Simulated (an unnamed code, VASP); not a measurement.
**InSbMoO6: VASP beside the unnamed code**

```
CELL_PARAMETERS angstrom
5.16340 0.00000 0.00000
0.00000 5.35500 0.00000
0.00000 0.00000 9.00670
ATOMIC_POSITIONS crystal
In 0.00000 0.50000 0.52363
In 0.50000 0.00000 0.47637
Sb 0.00000 0.00000 0.74477
Sb 0.50000 0.50000 0.25523
Mo 0.50000 0.50000 0.81013
Mo 0.00000 0.00000 0.18987
O 0.22230 0.17420 0.60900
O 0.77770 0.82580 0.60900
O 0.72230 0.32580 0.39100
O 0.27770 0.67420 0.39100
O 0.23920 0.67920 0.71140
O 0.76080 0.32080 0.71140
O 0.73920 0.82080 0.28860
O 0.26080 0.17920 0.28860
O 0.34740 0.28580 0.92900
O 0.65260 0.71420 0.92900
O 0.84740 0.21420 0.07100
O 0.15260 0.78580 0.07100
```

Alike in both runs: task single point; functional PBEsol; k mesh 4 × 4 × 2; occupations gaussian, width 0.1 eV; no spin polarisation.

```csv
,VASP,unnamed code
version,VASP 6.6.1,unnamed code
potentials or method,"VASP PAW PBE potentials, release 64 (In_d, Sb, Mo_sv, O)","scalar-relativistic, plane waves, PAW"
plane-wave cutoff (eV),520,420
valence electrons in the cell,136,156
```

The unnamed code gave:

| Item | Value |
| --- | --- |
| gap on the k mesh at the Fermi level (eV) | 1.67 |
| least direct gap on the mesh (eV) | 2.10 |
| pressure (GPa) | 2.1 |
| traceless stress, the component that is largest in VASP (GPa) | -0.37 |
| rms of the force components (eV/Å) | 1.428 |

Q: What did VASP give for the same quantities?

A: gap on the k mesh at the Fermi level (eV): 1.62; least direct gap on the mesh (eV): 2.06; pressure (GPa): 2.7; traceless stress, the component that is largest in VASP (GPa): -0.47; rms of the force components (eV/Å): 1.460.

VASP's potentials were made for PBE, not for PBEsol. Atom by atom the forces differ by 0.085 eV/Å (rms over components). VASP's potentials hold 136 valence electrons a cell and the unnamed code's 156, so a difference there can come from the potentials and not from the codes.

Neither program's run includes spin-orbit coupling.

Time and hardware:

- unnamed code: 14 s of wall time on 4 threads of an AMD EPYC (Zen 3), started by `dft run input.yaml --threads 4 --pin off --max-ram 10240MiB --backend cpu --events-out ev --progress --plain --runs-dir out`.

Each time is that of a single run on a shared host, so it is rough. A time includes anything else that the run computed. The unnamed code was a development build.
